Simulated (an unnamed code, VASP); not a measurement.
**F in VASP and in the unnamed code**

The input INCAR:

```
SYSTEM = F
PREC     = Accurate       ! precision mode
ENCUT    = 520            ! plane-wave cutoff, eV
EDIFF    = 1E-7           ! SCF threshold, eV
ISMEAR   = 0              ! smearing method
SIGMA    = 0.05           ! smearing width, eV
LREAL    = .FALSE.        ! projectors in reciprocal space
LASPH    = .TRUE.         ! aspherical terms in the spheres
NELM     = 100            ! most SCF steps
ALGO     = Normal         ! electronic algorithm
ISIF     = 2              ! what is computed and relaxed
LWAVE    = .FALSE.        ! write WAVECAR
LCHARG   = .FALSE.        ! write CHGCAR
GGA      = PS             ! functional
NBANDS   = 22             ! bands
```

The input KPOINTS:

```
Automatic mesh
0
G
  6 6 4
  0 0 0
```

The input POSCAR:

```
F
1.0
    3.7259741950     -1.9820761975      0.0000000000
    3.7259741950      1.9820761975      0.0000000000
    0.0000000000      0.0000000000      6.3757260000
F
4
Direct
    0.9125420000      0.0874580000      0.0960130000
    0.5874580000      0.4125420000      0.5960130000
    0.4125420000      0.5874580000      0.4039870000
    0.0874580000      0.9125420000      0.9039870000
```

Input for the unnamed code:

```yaml
crystal:
  lattice:
    - [3.725974195, -1.9820761975, 0.0]
    - [3.725974195, 1.9820761975, 0.0]
    - [0.0, 0.0, 6.375726]
  atoms:
    - { symbol: F, position: [0.912542, 0.087458, 0.096013] }
    - { symbol: F, position: [0.587458, 0.412542, 0.596013] }
    - { symbol: F, position: [0.412542, 0.587458, 0.403987] }
    - { symbol: F, position: [0.087458, 0.912542, 0.903987] }
basis:
  ecutwfc: 420
kpoints:
  mp_grid: { grid: [6, 6, 4] }
hamiltonian:
  xc: pbesol
scf:
  occupations: { method: gaussian, width: 0.05 }
output:
  forces: true
  stress: true
  eigenvalues: true
```

Change from the starting cell: strain +0.0525 x Voigt [1, -1, 0, 0, 0, 0], atoms carried along.

Alike in both runs: task single point; functional PBEsol; k mesh 6 × 6 × 4; occupations gaussian, width 0.05 eV; no spin polarisation.

|  | VASP | unnamed code |
| --- | --- | --- |
| version | VASP 6.6.1 | unnamed code |
| potentials or method | VASP PAW PBE potentials, release 64 (F) | scalar-relativistic, plane waves, PAW |
| plane-wave cutoff (eV) | 520 | 420 |
| valence electrons in the cell | 28 | 28 |

The unnamed code gave:

* gap on the k mesh at the Fermi level (eV): 3.29
* least direct gap on the mesh (eV): 3.29
* pressure (GPa): -0.3
* traceless stress, the component that is largest in VASP (GPa): -0.28
* rms of the force components (eV/Å): 0.110

Problem. Which values does VASP return?

Solution. gap on the k mesh at the Fermi level (eV): 3.22; least direct gap on the mesh (eV): 3.22; pressure (GPa): -0.1; traceless stress, the component that is largest in VASP (GPa): 0.61; rms of the force components (eV/Å): 0.134.

VASP's potentials were made for PBE, not for PBEsol. Atom by atom the forces differ by 0.244 eV/Å (rms over components). One of these differences is far larger than is usual between the two programs; its cause wasn't traced.
